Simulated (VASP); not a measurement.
# Ir (Fm-3m) in VASP: elastic constants with LDA

Aim: the elastic constants of Ir with LDA.

Program: VASP 6.6.1. These are calculated values, not measurements. Logs are shortened: lines on timing, memory, paths and dates and some standing lists are left out, and cuts for length are marked.

### 1 The cell of the first run

It takes space group Fm-3m (No. 225, cubic). The conventional cell has a = 3.791 Å, b = 3.791 Å, c = 3.791 Å, α = 90.00°, β = 90.00°, γ = 90.00°. Within 3.5 Å of Ir (site symmetry m-3m) lie 12 Ir at 2.68 Å.

### 2 Elastic constants, LDA

INCAR

```
  ALGO = Normal
  EDIFF = 1E-8
  ENCUT = 600
  IBRION = 6
  ISIF = 3
  ISMEAR = -1
  LASPH = T
  LCHARG = F
  LREAL = F
  LWAVE = F
  NELM = 60
  NFREE = 2
  NSW = 1
  POTIM = 0.015
  PREC = Accurate
  SIGMA = 0.1
```

KPOINTS

```
k-points
0
Gamma
  24 24 24
```

POSCAR

```
Ir
1.0
    0.0000000000      1.8953630216      1.8953630216
    1.8953630216      0.0000000000      1.8953630216
    1.8953630216      1.8953630216      0.0000000000
Ir
1
Direct
    0.0000000000      0.0000000000      0.0000000000
```

Potentials or basis: VASP PAW LDA potentials, release 64 (Ir).

Run with:

```bash
cat potpaw_LDA.64/Ir/POTCAR > POTCAR
mpirun -np 1 vasp_std > vasp.out
```

OUTCAR:

```text
EDIFF = 1E-8
   ENCUT = 600
   IBRION = 6
   ISIF = 3
   ISMEAR = -1
   LASPH = T
   LREAL = F
   NELM = 60
   NFREE = 2
   NSW = 1
   POTIM = 0.015
   PREC = Accurate

 ion  position               nearest neighbor table
   1  0.000  0.000  0.000-

  LATTYP: Found a face centered cubic cell.
 ALAT       =     3.7907260432

  Lattice vectors:

 A1 = (   0.0000000000,   1.8953630216,   1.8953630216)
 A2 = (   1.8953630216,   0.0000000000,   1.8953630216)
 A3 = (   1.8953630216,   1.8953630216,   0.0000000000)

Analysis of symmetry for initial positions (statically):
=====================================================================
 Subroutine PRICEL returns:
 Original cell was already a primitive cell.

 Routine SETGRP: Setting up the symmetry group for a
 face centered cubic supercell.

 Subroutine GETGRP returns: Found 48 space group operations
 (whereof 48 operations were pure point group operations)
 out of a pool of 48 trial point group operations.

The static configuration has the point symmetry O_h .

Analysis of symmetry for dynamics (positions and initial velocities):
=====================================================================
 Subroutine PRICEL returns:
 Original cell was already a primitive cell.

 Routine SETGRP: Setting up the symmetry group for a
 face centered cubic supercell.

 Subroutine GETGRP returns: Found 48 space group operations
 (whereof 48 operations were pure point group operations)
 out of a pool of 48 trial point group operations.

The dynamic configuration has the point symmetry O_h .

 Subroutine INISYM returns: Found 48 space group operations
 (whereof 48 operations are pure point group operations),
 and found     1 'primitive' translations

----------------------------------------------------------------------------------------

                                     Primitive cell

  volume of cell :      13.6178

  direct lattice vectors                    reciprocal lattice vectors
[... 325 lines left out ...]
 fundamental gap:      0.0088892633
 Fermi energy:        10.9888327636

 k-point     1 :       0.0000    0.0000    0.0000
  band No.  band energies     occupation
      1      -0.5246      2.00000
      2       6.8458      2.00000
      3       6.8458      2.00000
      4       6.8458      2.00000
      5       9.7414      1.99999
      6       9.7414      1.99999
      7      25.2538      0.00000
      8      31.0235      0.00000
[... 243 lines left out ...]
 k-point    24 :       0.4583    0.0417    0.0000
  band No.  band energies     occupation
      1       2.5456      2.00000
      2       6.7126      2.00000
      3       6.8579      2.00000
      4       9.3569      2.00000
      5      11.9083      0.00020
      6      12.0243      0.00006
      7      19.2952      0.00000
      8      25.1386      0.00000

 [... further k-points ...]
[... 5 lines left out ...]
  --------------------------------------------------------------------------------------
  -------------------------------------------------------------------------------------
  Total        0.8442443      0.8442443      0.8442443      0.0000000      0.0000000      0.0000000
  in kB       99.3279605     99.3279605     99.3279605      0.0000000      0.0000000      0.0000000
  external PRESSURE =      99.3279605 kB  Pullay stress =       0.0000000 kB
[... 16 lines left out ...]
  FREE ENERGIE OF THE ION-ELECTRON SYSTEM (eV)
  ---------------------------------------------------
  free  energy   TOTEN  =       -10.3303458346 eV

  energy  without entropy=      -10.3015328639  energy(sigma->0) =      -10.31593935

 INTERNAL STRAIN TENSORS FROM STRAINED CELLS
 ============================================

 INTERNAL STRAIN TENSOR FOR ION    1 for displacements in x,y,z  (eV/Angst):
          X           Y           Z          XY          YZ          ZX
  --------------------------------------------------------------------------------
  x    -0.00000     0.00000     0.00000     0.00000     0.00000     0.00000
  y    -0.00000     0.00000     0.00000    -0.00000     0.00000     0.00000
  z     0.00000    -0.00000     0.00000     0.00000     0.00000     0.00000

 INTERNAL STRAIN TENSORS FROM DISPLACED ATOMS
 ============================================

 INTERNAL STRAIN TENSOR FOR ION    1 for displacements in x,y,z  (eV/Angst):
          X           Y           Z          XY          YZ          ZX
  --------------------------------------------------------------------------------
  x     0.00000     0.00000     0.00000     0.00000     0.00000     0.00000
  y     0.00000     0.00000     0.00000     0.00000     0.00000     0.00000
  z     0.00000     0.00000     0.00000     0.00000     0.00000     0.00000

 Eigenvectors and eigenvalues of the dynamical matrix
 ----------------------------------------------------

   1 f  =    0.000000 THz     0.000000 2PiTHz    0.000000 cm-1     0.000000 meV
             X         Y         Z           dx          dy          dz
      0.000000  0.000000  0.000000     1.000000    0.000000    0.000000

   2 f  =    0.000000 THz     0.000000 2PiTHz    0.000000 cm-1     0.000000 meV
             X         Y         Z           dx          dy          dz
      0.000000  0.000000  0.000000     0.000000    1.000000    0.000000

   3 f  =    0.000000 THz     0.000000 2PiTHz    0.000000 cm-1     0.000000 meV
             X         Y         Z           dx          dy          dz
      0.000000  0.000000  0.000000     0.000000    0.000000    1.000000

--------------------------------------------------------------------------------------------------------

 ELASTIC MODULI CONTR FROM IONIC RELAXATION (kBar)
 Direction    XX          YY          ZZ          XY          YZ          ZX
 --------------------------------------------------------------------------------
 XX           0.0000      0.0000      0.0000      0.0000      0.0000      0.0000
 YY           0.0000      0.0000      0.0000      0.0000      0.0000      0.0000
 ZZ           0.0000      0.0000      0.0000      0.0000      0.0000      0.0000
 XY           0.0000      0.0000      0.0000      0.0000      0.0000      0.0000
 YZ           0.0000      0.0000      0.0000      0.0000      0.0000      0.0000
 ZX           0.0000      0.0000      0.0000      0.0000      0.0000      0.0000
 --------------------------------------------------------------------------------

 TOTAL ELASTIC MODULI (kBar)
 Direction    XX          YY          ZZ          XY          YZ          ZX
 --------------------------------------------------------------------------------
 XX        7202.0987   3035.2194   3035.2194      0.0000     -0.0000     -0.0000
 YY        3035.2194   7202.0987   3035.2194     -0.0000     -0.0000      0.0000
 ZZ        3035.2194   3035.2194   7202.0987      0.0000      0.0000      0.0000
 XY           0.0000     -0.0000      0.0000   3120.4161      0.0000     -0.0000
 YZ          -0.0000     -0.0000      0.0000      0.0000   3120.4161     -0.0000
 ZX          -0.0000      0.0000      0.0000     -0.0000     -0.0000   3120.4161
 --------------------------------------------------------------------------------
```

It took 26 min on 1 thread of Intel Xeon 6975P-C, shared host; peak memory 0.91 GiB.

Results:

```
Elastic constants C11, C12, C44 : 730, 313, 312 GPa
Voigt bulk modulus              : 452 GPa
```

Elastic tensor in Voigt notation (GPa, in the Cartesian axes of the cell as first typed):
```
730 313 313   0   0   0
313 730 313   0   0   0
313 313 730   0   0   0
  0   0   0 312   0   0
  0   0   0   0 312   0
  0   0   0   0   0 312
```

Clamped-ion elastic tensor (GPa):
```
730 313 313   0   0   0
313 730 313   0   0   0
313 313 730   0   0   0
  0   0   0 312   0   0
  0   0   0   0 312   0
  0   0   0   0   0 312
```

Note on the elastic constants: the cell is under a pressure of 9.9 GPa, the mean of the first three numbers on the first "in kB" line of OUTCAR. That line isn't among those quoted here. By the convention of its IBRION = 6 tables, VASP leaves the pressure out of the nine constants of the upper-left block (C11, C12, …, C33). The slopes of stress against strain, which give the moduli and decide stability, include it. So 9.9 GPa was added to those nine, and the others, such as C44, are unchanged. That makes C11 730 GPa in place of 720, and the Voigt bulk modulus 452 GPa in place of 442. The table in the OUTCAR excerpt is as VASP printed it.

Caveat: the cell is under stress, which shifts elastic constants; spin-orbit coupling is left out, which moves the levels of the heavy elements.
